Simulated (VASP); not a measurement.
# MgS (Fm-3m) in VASP: further runs

The runs below take MgS through relaxation of cell and atoms, single point, with PBE.

All numbers are computed with VASP 6.6.1; they aren't measurements. Logs are shortened: lines on timing, memory, paths and dates and some standing lists are left out, and cuts for length are marked.

## Step 1: The cell of the first run

Symmetry: Fm-3m, No. 225, cubic system. Conventional cell: a = 5.209 Å, b = 5.209 Å, c = 5.209 Å, α = 90.00°, β = 90.00°, γ = 90.00°. Within 3.4 Å of Mg (site symmetry m-3m) lie 6 S at 2.60 Å. S (site symmetry m-3m) has 6 Mg at 2.60 Å within 3.4 Å.

## Step 2: Relaxation of cell and atoms, PBE

Input file INCAR:

```
SYSTEM = MgS
  ALGO = Normal
  EDIFF = 1E-7
  EDIFFG = -0.01
  ENCUT = 600
  GGA = PE
  GGA_COMPAT = .False.
  IBRION = 2
  ISIF = 3
  ISMEAR = 0
  LASPH = .True.
  LCHARG = .False.
  LREAL = .False.
  LWAVE = .False.
  NELM = 120
  NELMIN = 4
  NSW = 100
  PREC = Accurate
  SIGMA = 0.02
```

Input file KPOINTS:

```
k-points
0
Gamma
  8 8 8
  0 0 0
```

Input file POSCAR:

```
MgS
1.0
    0.0000000000      2.6043975400      2.6043975400
    2.6043975400      0.0000000000      2.6043975400
    2.6043975400      2.6043975400      0.0000000000
Mg S
1 1
Direct
    0.0000000000      0.0000000000      0.0000000000
    0.5000000000      0.5000000000      0.5000000000
```

Potentials or basis: VASP PAW PBE potentials, release 64 (Mg, S).

On the command line:

```console
$ cat potpaw_PBE.64/Mg/POTCAR potpaw_PBE.64/S/POTCAR > POTCAR
$ mpirun -np 1 vasp_std > vasp.out
```

OUTCAR:

```text
SYSTEM = MgS
   EDIFF = 1E-7
   EDIFFG = -0.01
   ENCUT = 600
   GGA = PE
   IBRION = 2
   ISIF = 3
   ISMEAR = 0
   LASPH = .True.
   LREAL = .False.
   NELM = 120
   NELMIN = 4
   NSW = 100
   PREC = Accurate

 ion  position               nearest neighbor table
   1  0.000  0.000  0.000-   2 2.60   2 2.60   2 2.60   2 2.60   2 2.60   2 2.60
   2  0.500  0.500  0.500-   1 2.60   1 2.60   1 2.60   1 2.60   1 2.60   1 2.60

  LATTYP: Found a face centered cubic cell.
 ALAT       =     5.2087950800

  Lattice vectors:

 A1 = (   0.0000000000,   2.6043975400,   2.6043975400)
 A2 = (   2.6043975400,   0.0000000000,   2.6043975400)
 A3 = (   2.6043975400,   2.6043975400,   0.0000000000)

Analysis of symmetry for initial positions (statically):
=====================================================================
 Subroutine PRICEL returns:
 Original cell was already a primitive cell.

 Routine SETGRP: Setting up the symmetry group for a
 face centered cubic supercell.

 Subroutine GETGRP returns: Found 48 space group operations
 (whereof 48 operations were pure point group operations)
 out of a pool of 48 trial point group operations.

The static configuration has the point symmetry O_h .

Analysis of symmetry for dynamics (positions and initial velocities):
=====================================================================
 Subroutine PRICEL returns:
 Original cell was already a primitive cell.

 Routine SETGRP: Setting up the symmetry group for a
 face centered cubic supercell.

 Subroutine GETGRP returns: Found 48 space group operations
 (whereof 48 operations were pure point group operations)
 out of a pool of 48 trial point group operations.

The dynamic configuration has the point symmetry O_h .

 Subroutine INISYM returns: Found 48 space group operations
 (whereof 48 operations are pure point group operations),
 and found     1 'primitive' translations

----------------------------------------------------------------------------------------

                                     Primitive cell

  volume of cell :      35.3307

  direct lattice vectors                    reciprocal lattice vectors
     0.000000000  2.604397540  2.604397540    -0.191982980  0.191982980  0.191982980
     2.604397540  0.000000000  2.604397540     0.191982980 -0.191982980  0.191982980
     2.604397540  2.604397540  0.000000000     0.191982980  0.191982980 -0.191982980

  length of vectors
     3.683174323  3.683174323  3.683174323     0.332524275  0.332524275  0.332524275

  position of ions in fractional coordinates (direct lattice)
     0.000000000  0.000000000  0.000000000
     0.500000000  0.500000000  0.500000000

  ion indices of the primitive-cell ions
   primitive index   ion index
                 1           1
                 2           2

----------------------------------------------------------------------------------------

 KPOINTS: k-points

Automatic generation of k-mesh.
 Grid dimensions read from file:
 generate k-points for:    8    8    8

 Generating k-lattice:

  Cartesian coordinates                     Fractional coordinates (reciprocal lattice)
    -0.023997872  0.023997872  0.023997872     0.125000000  0.000000000  0.000000000
     0.023997872 -0.023997872  0.023997872     0.000000000  0.125000000  0.000000000
     0.023997872  0.023997872 -0.023997872     0.000000000  0.000000000  0.125000000

  Length of vectors
     0.041565534  0.041565534  0.041565534

  Shift w.r.t. Gamma in fractional coordinates (k-lattice)
     0.000000000  0.000000000  0.000000000

 Subroutine IBZKPT returns following result:
 ===========================================

 Found     29 irreducible k-points:

 Following reciprocal coordinates:
            Coordinates               Weight
  0.000000  0.000000  0.000000      1.000000
  0.125000  0.000000  0.000000      8.000000
  0.250000  0.000000  0.000000      8.000000
  0.375000  0.000000  0.000000      8.000000
  0.500000  0.000000  0.000000      4.000000
  0.125000  0.125000  0.000000      6.000000
[... 16 lines left out ...]
  0.500000  0.250000  0.125000     48.000000
 -0.375000  0.250000  0.125000     24.000000
 [... further k-points ...]
   k-points           NKPTS =     29   k-points in BZ     NKDIM =     29   number of bands    NBANDS=      8
   number of dos      NEDOS =    301   number of ions     NIONS =      2
   total plane-waves  NPLWV =  27000
   dimension x,y,z NGX =    30 NGY =   30 NGZ =   30
   dimension x,y,z NGXF=    60 NGYF=   60 NGZF=   60
   ions per type =               1   1
   NGX,Y,Z   is equivalent  to a cutoff of  13.54, 13.54, 13.54 a.u.
   NGXF,Y,Z  is equivalent  to a cutoff of  27.08, 27.08, 27.08 a.u.
 SYSTEM =  MgS
   PREC   = accura    normal or accurate (medium, high low for compatibility)
   ISTART =      0    job   : 0-new  1-cont  2-samecut
   ICHARG =      2    charge: 1-file 2-atom 10-const
   ISPIN  =      1    spin polarized calculation?
   LNONCOLLINEAR =      F non collinear calculations
   LSORBIT =      F    spin-orbit coupling
   LASPH  =      T    aspherical Exc in radial PAW
   ENCUT  =  600.0 eV  44.10 Ry    6.64 a.u.   7.36  7.36  7.36*2*pi/ulx,y,z
   NELM   =    120;   NELMIN=  4; NELMDL= -5     # of ELM steps
   EDIFF  = 0.1E-06   stopping-criterion for ELM
   LREAL  =      F    real-space projection
   EDIFFG = -.1E-01   stopping-criterion for IOM
   NSW    =    100    number of steps for IOM
   IBRION =      2    ionic relax: 0-MD 1-quasi-New 2-CG
   NFREE  =      1    steps in history (QN), initial steepest desc. (CG)
   ISIF   =      3    stress and relaxation
   ISYM   =      2    0-nonsym 1-usesym 2-fastsym
   POTIM  = 0.5000    time-step for ionic-motion
   TEBEG  =    0.0;   TEEND  =   0.0 temperature during run
   PSTRESS=    0.0 pullay stress
   NELECT =       8.0000    total number of electrons
   NUPDOWN=      -1.0000    fix difference up-down
   EMIN   =  10.00;   EMAX   =-10.00  energy-range for DOS
   EFERMI =   0.00;   METHOD = LEGACY
   ISMEAR =     0;   SIGMA  =   0.02  broadening in eV -4-tet -1-fermi 0-gaus
   EFERMI_NEDOS =   21; number of points for ismear=-14 and -15
   IALGO  =     38    algorithm
   IMIX   =      4    mixing-type and parameters
     AMIX     =   0.40;   BMIX     =  1.00
     AMIX_MAG =   1.60;   BMIX_MAG =  1.00
  volume/ion in A,a.u.               =      17.67       119.21
  Fermi-wavevector in a.u.,A,eV,Ry     =   0.997825  1.885615 13.546695  0.995654
  Thomas-Fermi vector in A             =   2.130007
   LORBIT       =      0    0 simple, 1 ext, 2 COOP (PROOUT), +10 PAW based schemes
   GGA     = PE    functional components
   LHFCALC =     F    Hartree Fock is set to
   AEXX    =    0.0000 exact exchange contribution
   IVDW    =     0    specifies the selected vdW correction
   LEPSILON=     F    determine dielectric tensor
   LRPA    =     F    only Hartree local field effects (RPA)
 conjugate gradient relaxation of ions
 non-spin polarized calculation
 Gauss-broadening in eV      SIGMA  =   0.02
  energy-cutoff  :      600.00
  volume of cell :       35.33
 maximum number of plane-waves:      1243
 NGX is ok and might be reduce to    30

--------------------------------------- Ionic step        1  -------------------------------------------

 number of electron       7.9999999 magnetization

 Free energy of the ion-electron system (eV)
  ---------------------------------------------------
  ext. energy  EPLUGINS =         0.00000000
  ---------------------------------------------------
  free energy    TOTEN  =        -8.50277154 eV

  energy without entropy =       -8.50277154  energy(sigma->0) =       -8.50277154

------------------------ aborting loop because EDIFF is reached ----------------------------------------

  FORCE on cell =-STRESS in cart. coord.  units (eV):
  Direction    XX          YY          ZZ          XY          YZ          ZX
  --------------------------------------------------------------------------------------
  -------------------------------------------------------------------------------------
  Total        0.1418728      0.1418728      0.1418728      0.0000000      0.0000000     -0.0000000
  in kB        6.4336552      6.4336552      6.4336552      0.0000000      0.0000000     -0.0000000
  external PRESSURE =       6.4336552 kB  Pullay stress =       0.0000000 kB
[... 57 lines left out ...]
  energy  without entropy=       -8.5033320416  energy(sigma->0) =       -8.50333204

--------------------------------------- Ionic step        3  -------------------------------------------

 number of electron       7.9999999 magnetization

 Free energy of the ion-electron system (eV)
  ---------------------------------------------------
  ext. energy  EPLUGINS =         0.00000000
  ---------------------------------------------------
  free energy    TOTEN  =        -8.50336066 eV

  energy without entropy =       -8.50336066  energy(sigma->0) =       -8.50336066

 E-fermi :   3.7264     XC(G=0):  -9.6406

 val. band max:        3.6225632215   @ k =   0.0000   0.0000   0.0000
 cond. band min:       6.3729183415   @ k =   0.5000   0.5000   0.0000
 fundamental gap:      2.7503551200
 Fermi energy:         3.7264478151

 k-point     1 :       0.0000    0.0000    0.0000
  band No.  band energies     occupation
      1      -8.9788      2.00000
      2       3.6226      2.00000
      3       3.6226      2.00000
      4       3.6226      2.00000
      5       7.2424      0.00000
      6      11.5840      0.00000
      7      11.5840      0.00000
      8      11.5840      0.00000
[... 243 lines left out ...]
 k-point    24 :      -0.3750    0.2500    0.1250
  band No.  band energies     occupation
      1      -7.5118      2.00000
      2      -0.6235      2.00000
      3       1.5226      2.00000
      4       2.4949      2.00000
      5       9.1646      0.00000
      6       9.7080      0.00000
      7      12.0032      0.00000
      8      12.9861      0.00000

 [... further k-points ...]

------------------------ aborting loop because EDIFF is reached ----------------------------------------

  FORCE on cell =-STRESS in cart. coord.  units (eV):
  Direction    XX          YY          ZZ          XY          YZ          ZX
  --------------------------------------------------------------------------------------
  -------------------------------------------------------------------------------------
  Total        0.0007312      0.0007312      0.0007312      0.0000000      0.0000000     -0.0000000
  in kB        0.0328836      0.0328836      0.0328836      0.0000000      0.0000000     -0.0000000
  external PRESSURE =       0.0328836 kB  Pullay stress =       0.0000000 kB
[... 17 lines left out ...]
  FREE ENERGIE OF THE ION-ELECTRON SYSTEM (eV)
  ---------------------------------------------------
  free  energy   TOTEN  =        -8.5033606647 eV

  energy  without entropy=       -8.5033606647  energy(sigma->0) =       -8.50336066

 reached required accuracy - stopping structural energy minimisation
```

Wall time 30 s (1 thread of Intel Xeon 8481C, shared host); peak memory 0.17 GiB.

Results:

* Free energy: -8.5034 eV
* Relaxed volume: 17.81 Å³/atom
* Relaxed cell: a = 3.693 Å, b = 3.693 Å, c = 3.693 Å, α = 60.00°, β = 60.00°, γ = 60.00°
* Space group after relaxing (to 0.1 Å): Fm-3m (No. 225)
* Energy gained by relaxing: 0.3 meV/atom
* Ionic steps: 3
* Pressure after relaxing: 0.0 GPa
* Band gap on the k mesh: 2.75 eV (least direct gap 3.62 eV)

The path:
```
step  energy change (eV)  largest force (eV/Å)  pressure (GPa)  volume (Å³)
   1              0.0000                0.0000            0.64        35.33
   2             -0.0006                0.0000           -0.14        35.69
   3             -0.0006                0.0000            0.00        35.63
```

Final structure:
```xyz
2
Lattice="0.0000 2.6117 2.6117 2.6117 0.0000 2.6117 2.6117 2.6117 0.0000" Properties=species:S:1:pos:R:3 pbc="T T T"
Mg    0.0000    0.0000    0.0000
S     2.6117    2.6117    2.6117
```

A k mesh can miss the band edges.

## Step 3: Single point, PBE

This run uses another cell than the first one, of 17.88 Å³/atom.

Input file INCAR:

```
SYSTEM = MgS
  ALGO = Normal
  EDIFF = 1E-6
  ENCUT = 600
  GGA = PE
  GGA_COMPAT = .False.
  ISIF = 2
  ISMEAR = 0
  LASPH = .True.
  LCHARG = .True.
  LELF = .True.
  LREAL = .False.
  LVHAR = .True.
  LWAVE = .False.
  NBANDS = 11
  NELM = 120
  PREC = Accurate
  SIGMA = 0.02
```

KPOINTS is that of step 2.

Input file POSCAR:

```
MgS
1.0
    0.0000000000      2.6148775157      2.6148775157
    2.6148775157      0.0000000000      2.6148775157
    2.6148775157      2.6148775157      0.0000000000
Mg S
1 1
Direct
    0.0000000000      0.0000000000      0.0000000000
    0.5000000000      0.5000000000      0.5000000000
```

Potentials or basis: VASP PAW PBE potentials, release 64 (Mg, S).

On the command line:

```console
$ cat potpaw_PBE.64/Mg/POTCAR potpaw_PBE.64/S/POTCAR > POTCAR
$ mpirun -np 1 vasp_std > vasp.out
```

It took 11 s on 1 thread of Intel Xeon 8481C, shared host; peak memory 0.17 GiB.

It converged, with:

```
Free energy            : -8.5033 eV
Pressure               : -0.3 GPa
Band gap on the k mesh : 2.74 eV (least direct gap 3.59 eV)
```

Levels at points of the mesh, in eV from the valence-band top:
```
           k point  band 1  band 2  band 3  band 4  band 5  band 6  band 7  band 8  band 9
(0.00, 0.00, 0.00)  -12.58    0.00    0.00    0.00    3.59    7.96    7.96    7.96   10.33
(0.50, 0.00, 0.00)  -11.31   -4.75   -0.57   -0.57    4.53    6.89    6.89    9.95   12.07
(0.50, 0.50, 0.00)  -10.95   -4.11   -1.65   -1.65    2.74    4.44   11.85   12.78   13.22
```

A k mesh can miss the band edges.
